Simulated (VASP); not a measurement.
# FeNi2I6 (Amm2) in VASP: single point with PBEsol

Aim: the single point of FeNi2I6 with PBEsol.

Program: VASP 6.6.1. These are calculated values, not measurements. Logs are shortened: lines on timing, memory, paths and dates and some standing lists are left out, and cuts for length are marked.

## 1. The cell of the first run

The typed cell holds 9 atoms: a = 10.171 Å, b = 10.171 Å, c = 4.315 Å, α = 90.00°, β = 90.00°, γ = 120.00°.

## 2. Single point, PBEsol

File INCAR:

```
SYSTEM = FeNi2I6
PREC = Accurate ; ENCUT = 520
EDIFF = 1E-7 ; ISMEAR = -1
SIGMA = 0.1 ; LREAL = .False.
LASPH = .True. ; NELM = 80
ALGO = Normal ; ISIF = 2
LWAVE = .False. ; LCHARG = .False.
GGA = PS ; NBANDS = 45
```

File KPOINTS:

```
regular mesh
0
Gamma
  4 4 8
  0 0 0
```

File POSCAR:

```
FeNi2I6
1.0
   10.1707530000      0.0000000000      0.0000000000
   -5.0853760000      8.8081330000      0.0000000000
    0.0000000000      0.0000000000      4.3148690000
I Ni Fe
6 2 1
Direct
    0.2531000000      0.0000000000      0.5000000000
    0.7469000000      0.7469000000      0.5000000000
    0.0000000000      0.2531000000      0.5000000000
    0.6035000000      0.0000000000      0.0000000000
    0.3965000000      0.3965000000      0.0000000000
    0.0000000000      0.6035000000      0.0000000000
    0.3333000000      0.6667000000      0.5000000000
    0.6667000000      0.3333000000      0.5000000000
    0.0000000000      0.0000000000      0.0000000000
```

Potentials or basis: VASP PAW PBE potentials, release 64 (I, Ni, Fe).

On the command line:

```console
cat potpaw_PBE.64/I/POTCAR potpaw_PBE.64/Ni/POTCAR potpaw_PBE.64/Fe/POTCAR > POTCAR
mpirun -np 1 vasp_std > vasp.out
```

OUTCAR:

```text
SYSTEM = FeNi2I6
   PREC = Accurate
   ENCUT = 520
   EDIFF = 1E-7
   ISMEAR = -1
   LREAL = .False.
   LASPH = .True.
   NELM = 80
   ISIF = 2
   GGA = PS

 ion  position               nearest neighbor table
   1  0.253  0.000  0.500-
   2  0.747  0.747  0.500-
   3  0.000  0.253  0.500-
   4  0.603  0.000  0.000-
   5  0.397  0.397  0.000-
   6  0.000  0.603  0.000-
   7  0.333  0.667  0.500-
   8  0.667  0.333  0.500-
   9  0.000  0.000  0.000-

  LATTYP: Found a hexagonal cell.
 ALAT       =    10.1707530000
 C/A-ratio  =     0.4242428265

  Lattice vectors:

 A1 = (  10.1707530000,   0.0000000000,   0.0000000000)
 A2 = (  -5.0853760000,   8.8081330000,   0.0000000000)
 A3 = (   0.0000000000,   0.0000000000,   4.3148690000)

Analysis of symmetry for initial positions (statically):
=====================================================================
 Subroutine PRICEL returns:
 Original cell was already a primitive cell.

 Routine SETGRP: Setting up the symmetry group for a
 hexagonal supercell.

 Subroutine GETGRP returns: Found  4 space group operations
 (whereof  4 operations were pure point group operations)
 out of a pool of 24 trial point group operations.

The static configuration has the point symmetry C_2v.

Analysis of symmetry for dynamics (positions and initial velocities):
=====================================================================
 Subroutine PRICEL returns:
 Original cell was already a primitive cell.

 Routine SETGRP: Setting up the symmetry group for a
 hexagonal supercell.

 Subroutine GETGRP returns: Found  4 space group operations
 (whereof  4 operations were pure point group operations)
 out of a pool of 24 trial point group operations.

The dynamic configuration has the point symmetry C_2v.

 Subroutine INISYM returns: Found  4 space group operations
 (whereof  4 operations are pure point group operations),
 and found     1 'primitive' translations

----------------------------------------------------------------------------------------

                                     Primitive cell

  volume of cell :     386.5490

  direct lattice vectors                    reciprocal lattice vectors
    10.170753000  0.000000000  0.000000000     0.098321137  0.056765713  0.000000000
    -5.085376000  8.808133000  0.000000000     0.000000000  0.113531437  0.000000000
     0.000000000  0.000000000  4.314869000     0.000000000  0.000000000  0.231756746

  length of vectors
    10.170753000 10.170754938  4.314869000     0.113531459  0.113531437  0.231756746

  position of ions in fractional coordinates (direct lattice)
     0.253100000  0.000000000  0.500000000
     0.746900000  0.746900000  0.500000000
     0.000000000  0.253100000  0.500000000
     0.603500000  0.000000000  0.000000000
     0.396500000  0.396500000  0.000000000
     0.000000000  0.603500000  0.000000000
     0.333300000  0.666700000  0.500000000
     0.666700000  0.333300000  0.500000000
     0.000000000  0.000000000  0.000000000

  ion indices of the primitive-cell ions
   primitive index   ion index
                 1           1
                 2           2
                 3           3
                 4           4
                 5           5
                 6           6
                 7           7
                 8           8
                 9           9

----------------------------------------------------------------------------------------

 KPOINTS: regular mesh

Automatic generation of k-mesh.
 Grid dimensions read from file:
 generate k-points for:    4    4    8

 Generating k-lattice:

  Cartesian coordinates                     Fractional coordinates (reciprocal lattice)
     0.024580284  0.014191428  0.000000000     0.250000000  0.000000000  0.000000000
     0.000000000  0.028382859  0.000000000     0.000000000  0.250000000  0.000000000
     0.000000000  0.000000000  0.028969593     0.000000000  0.000000000  0.125000000

  Length of vectors
     0.028382865  0.028382859  0.028969593

  Shift w.r.t. Gamma in fractional coordinates (k-lattice)
     0.000000000  0.000000000  0.000000000

 Subroutine IBZKPT returns following result:
 ===========================================

 Found     35 irreducible k-points:

 Following reciprocal coordinates:
            Coordinates               Weight
  0.000000  0.000000  0.000000      1.000000
  0.250000  0.000000  0.000000      4.000000
 -0.250000  0.250000  0.000000      2.000000
  0.500000  0.000000  0.000000      2.000000
  0.500000  0.500000  0.000000      1.000000
  0.250000  0.250000  0.000000      2.000000
[... 16 lines left out ...]
  0.250000  0.000000  0.375000      8.000000
 -0.250000  0.250000  0.375000      4.000000
 [... further k-points ...]
   k-points           NKPTS =     35   k-points in BZ     NKDIM =     35   number of bands    NBANDS=     45
   number of dos      NEDOS =    301   number of ions     NIONS =      9
   total plane-waves  NPLWV = 204800
   dimension x,y,z NGX =    80 NGY =   80 NGZ =   32
   dimension x,y,z NGXF=   160 NGYF=  160 NGZF=   64
   ions per type =               6   2   1
   NGX,Y,Z   is equivalent  to a cutoff of  13.08, 13.08, 12.33 a.u.
   NGXF,Y,Z  is equivalent  to a cutoff of  26.15, 26.15, 24.66 a.u.
 SYSTEM =  FeNi2I6
   PREC   = accura    normal or accurate (medium, high low for compatibility)
   ISTART =      0    job   : 0-new  1-cont  2-samecut
   ICHARG =      2    charge: 1-file 2-atom 10-const
   ISPIN  =      1    spin polarized calculation?
   LNONCOLLINEAR =      F non collinear calculations
   LSORBIT =      F    spin-orbit coupling
   LASPH  =      T    aspherical Exc in radial PAW
   ENCUT  =  520.0 eV  38.22 Ry    6.18 a.u.  18.91 18.91  8.02*2*pi/ulx,y,z
   NELM   =     80;   NELMIN=  2; NELMDL= -5     # of ELM steps
   EDIFF  = 0.1E-06   stopping-criterion for ELM
   LREAL  =      F    real-space projection
   EDIFFG = 0.1E-05   stopping-criterion for IOM
   NSW    =      0    number of steps for IOM
   IBRION =     -1    ionic relax: 0-MD 1-quasi-New 2-CG
   NFREE  =      0    steps in history (QN), initial steepest desc. (CG)
   ISIF   =      2    stress and relaxation
   ISYM   =      2    0-nonsym 1-usesym 2-fastsym
   POTIM  = 0.5000    time-step for ionic-motion
   TEBEG  =    0.0;   TEEND  =   0.0 temperature during run
   PSTRESS=    0.0 pullay stress
   NELECT =      70.0000    total number of electrons
   NUPDOWN=      -1.0000    fix difference up-down
   EMIN   =  10.00;   EMAX   =-10.00  energy-range for DOS
   EFERMI =   0.00;   METHOD = LEGACY
   ISMEAR =    -1;   SIGMA  =   0.10  broadening in eV -4-tet -1-fermi 0-gaus
   EFERMI_NEDOS =   21; number of points for ismear=-14 and -15
   IALGO  =     38    algorithm
   IMIX   =      4    mixing-type and parameters
     AMIX     =   0.40;   BMIX     =  1.00
     AMIX_MAG =   1.60;   BMIX_MAG =  1.00
  volume/ion in A,a.u.               =      42.95       289.84
  Fermi-wavevector in a.u.,A,eV,Ry     =   0.926203  1.750269 11.671774  0.857851
  Thomas-Fermi vector in A             =   2.052140
   LORBIT       =      0    0 simple, 1 ext, 2 COOP (PROOUT), +10 PAW based schemes
   GGA     = PS    functional components
   LHFCALC =     F    Hartree Fock is set to
   AEXX    =    0.0000 exact exchange contribution
   IVDW    =     0    specifies the selected vdW correction
   LEPSILON=     F    determine dielectric tensor
   LRPA    =     F    only Hartree local field effects (RPA)
 non-spin polarized calculation
  energy-cutoff  :      520.00
  volume of cell :      386.55
 maximum number of plane-waves:     10444
 NGX is ok and might be reduce to    80
   NGX = 37   NGY = 37   NGZ = 17

 number of electron      70.0000011 magnetization

 Free energy of the ion-electron system (eV)
  ---------------------------------------------------
  ext. energy  EPLUGINS =         0.00000000
  ---------------------------------------------------
  free energy    TOTEN  =       -18.77225112 eV

  energy without entropy =      -17.54800063  energy(sigma->0) =      -18.16012587

 E-fermi :   0.9133     XC(G=0):  -7.9005

 val. band max:        0.9118605452   @ k =   0.5000   0.5000   0.3750
 cond. band min:       0.9140236485   @ k =  -0.2500   0.5000   0.0000
 fundamental gap:      0.0021631033
 Fermi energy:         0.9133262174

 k-point     1 :       0.0000    0.0000    0.0000
  band No.  band energies     occupation
      1     -10.9535      2.00000
      2     -10.6900      2.00000
      3     -10.6899      2.00000
      4     -10.4130      2.00000
      5     -10.4126      2.00000
      6     -10.2618      2.00000
[... 37 lines left out ...]
     44       5.5257      0.00000
     45       6.7233      0.00000

 k-point     2 :       0.2500    0.0000    0.0000
  band No.  band energies     occupation
      1     -10.9253      2.00000
      2     -10.7305      2.00000
      3     -10.7091      2.00000
      4     -10.3972      2.00000
      5     -10.3825      2.00000
      6     -10.2759      2.00000
[... 37 lines left out ...]
     44       5.7715      0.00000
     45       6.2016      0.00000

 k-point     3 :      -0.2500    0.2500    0.0000
  band No.  band energies     occupation
      1     -10.9253      2.00000
      2     -10.7306      2.00000
      3     -10.7091      2.00000
      4     -10.3971      2.00000
      5     -10.3826      2.00000
      6     -10.2760      2.00000
[... 997 lines left out ...]
     44       5.6631      0.00000
     45       5.8283      0.00000

 k-point    24 :      -0.2500    0.2500    0.3750
  band No.  band energies     occupation
      1     -10.6858      2.00000
      2     -10.5735      2.00000
      3     -10.5666      2.00000
      4     -10.2839      2.00000
      5     -10.2825      2.00000
      6     -10.2717      2.00000
[... 37 lines left out ...]
     44       5.6630      0.00000
     45       5.8282      0.00000

 [... further k-points ...]

------------------------ aborting loop because EDIFF is reached ----------------------------------------

  FORCE on cell =-STRESS in cart. coord.  units (eV):
  Direction    XX          YY          ZZ          XY          YZ          ZX
  --------------------------------------------------------------------------------------
  -------------------------------------------------------------------------------------
  Total      -17.1054055    -17.1058911    -14.7850865     -0.0004130      0.0000000      0.0000000
  in kB      -70.8988793    -70.9008920    -61.2815674     -0.0017119      0.0000000      0.0000000
  external PRESSURE =     -67.6937796 kB  Pullay stress =       0.0000000 kB

 VOLUME and BASIS-vectors are now :
 -----------------------------------------------------------------------------
  energy-cutoff  :      520.00
  volume of cell :      386.55
      direct lattice vectors                 reciprocal lattice vectors
    10.170753000  0.000000000  0.000000000     0.098321137  0.056765713  0.000000000
    -5.085376000  8.808133000  0.000000000     0.000000000  0.113531437  0.000000000
     0.000000000  0.000000000  4.314869000     0.000000000  0.000000000  0.231756746

 POSITION                                       TOTAL-FORCE (eV/Angst)
 -----------------------------------------------------------------------------------
      2.57422      0.00000      2.15743        -0.995205     -0.000219      0.000000
      3.79827      6.57879      2.15743         0.497826      0.862261      0.000000
     -1.28711      2.22934      2.15743         0.497412     -0.861982      0.000000
      6.13805      0.00000      0.00000        -0.388475      0.000351      0.000000
      2.01635      3.49242      0.00000         0.194003      0.336023      0.000000
     -3.06902      5.31571      0.00000         0.194541     -0.336254      0.000000
     -0.00051      5.87238      2.15743        -0.000959      0.000481      0.000000
      5.08589      2.93575      2.15743         0.000896     -0.000590      0.000000
      0.00000      0.00000      0.00000        -0.000041     -0.000070      0.000000
 -----------------------------------------------------------------------------------
    total drift:                                0.000003      0.000007     -0.000001

  FREE ENERGIE OF THE ION-ELECTRON SYSTEM (eV)
  ---------------------------------------------------
  free  energy   TOTEN  =       -18.7722511222 eV

  energy  without entropy=      -17.5480006252  energy(sigma->0) =      -18.16012587
```

Run time: 27 min. Hardware: 1 thread of Intel Xeon Platinum 8259CL at 2.50GHz (Skylake/Cascade Lake), shared host; peak memory 0.84 GiB.

Results:

- Free energy: -18.7723 eV
- Pressure: -6.8 GPa
- Largest force: 0.996 eV/Å
- Band gap on the k mesh: zero (bands 35 and 36 overlap by 0.07 eV)

Forces on the atoms (eV/Å):
```
I   -0.995  0.000  0.000
I    0.498  0.862  0.000
I    0.497 -0.862  0.000
I   -0.388  0.000  0.000
I    0.194  0.336  0.000
I    0.195 -0.336  0.000
Ni  -0.001  0.000  0.000
Ni   0.001 -0.001  0.000
Fe   0.000  0.000  0.000
```

Caveat: the cell stands under tension; the PAW data sets were made with another functional, which shifts forces and pressure a little; spin-orbit coupling is left out, which moves the levels of the heavy elements; the run has no spin polarisation; semilocal functionals often make such compounds metallic where correlation or magnetic order opens a gap, which also shifts bond lengths.
